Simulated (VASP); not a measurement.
Wanted: the native input for a VASP 6.6.1 run.

```yaml
Task: single point
Functional: PBE
Potentials_or_basis: VASP PAW PBE potentials, release 64 (Rb_sv, Ca_sv, Zn, C, N)
Cutoff: 520 eV
k_mesh: 6 × 6 × 6
Occupations: gaussian, width 0.1 eV
Spin: no spin polarisation
Dipole_correction: no
Further_INCAR_settings: LREAL = Auto; ALGO = Normal; EDIFF = 1e-06; NBANDS = 56
```

The structure of RbCaZnC6N6 lies in POSCAR:

```
RbCaZnC6N6
1.0
    0.0000000000      5.7489373950      5.7489373950
    5.7489373950      0.0000000000      5.7489373950
    5.7489373950      5.7489373950      0.0000000000
Rb Ca Zn C N
1 1 1 6 6
Direct
    0.2500000000      0.2500000000      0.2500000000
    0.5000000000      0.5000000000      0.5000000000
    0.0000000000      0.0000000000      0.0000000000
    0.8137000469      0.1862999531      0.1862999531
    0.8137000469      0.1862999531      0.8137000469
    0.8137000469      0.8137000469      0.1862999531
    0.1862999531      0.8137000469      0.8137000469
    0.1862999531      0.8137000469      0.1862999531
    0.1862999531      0.1862999531      0.8137000469
    0.7121024766      0.2878975234      0.2878975234
    0.7121024766      0.2878975234      0.7121024766
    0.7121024766      0.7121024766      0.2878975234
    0.2878975234      0.7121024766      0.7121024766
    0.2878975234      0.7121024766      0.2878975234
    0.2878975234      0.2878975234      0.7121024766
```

The input as run:

INCAR

```
PREC = Accurate ; ENCUT = 520
EDIFF = 1E-6 ; ISMEAR = 0
SIGMA = 0.1 ; LREAL = Auto
LASPH = True ; NELM = 60
ALGO = Normal ; ISIF = 2
LWAVE = False ; LCHARG = False
GGA = PE ; NBANDS = 56
```

KPOINTS

```
regular mesh
0
Gamma
  6 6 6
```

Potentials or basis: VASP PAW PBE potentials, release 64 (Rb_sv, Ca_sv, Zn, C, N).

Command:

```bash
$ cat potpaw_PBE.64/Rb_sv/POTCAR potpaw_PBE.64/Ca_sv/POTCAR potpaw_PBE.64/Zn/POTCAR potpaw_PBE.64/C/POTCAR potpaw_PBE.64/N/POTCAR > POTCAR
$ mpirun -np 1 vasp_std > vasp.out
```

Results of the run:

The pressure is 0.4 GPa and the largest force is 0.406 eV/Å. The band gap on the k mesh is zero (an odd number of electrons rules out a gap without spin polarisation).

Caveat: an odd number of electrons without spin polarisation forces a metal; a magnetic or distorted state may lie lower.

Run time: 6 min on 1 thread of Intel(R) Xeon(R) 6975P-C (Granite Rapids), with other jobs on the host, peak memory 0.62 GiB.
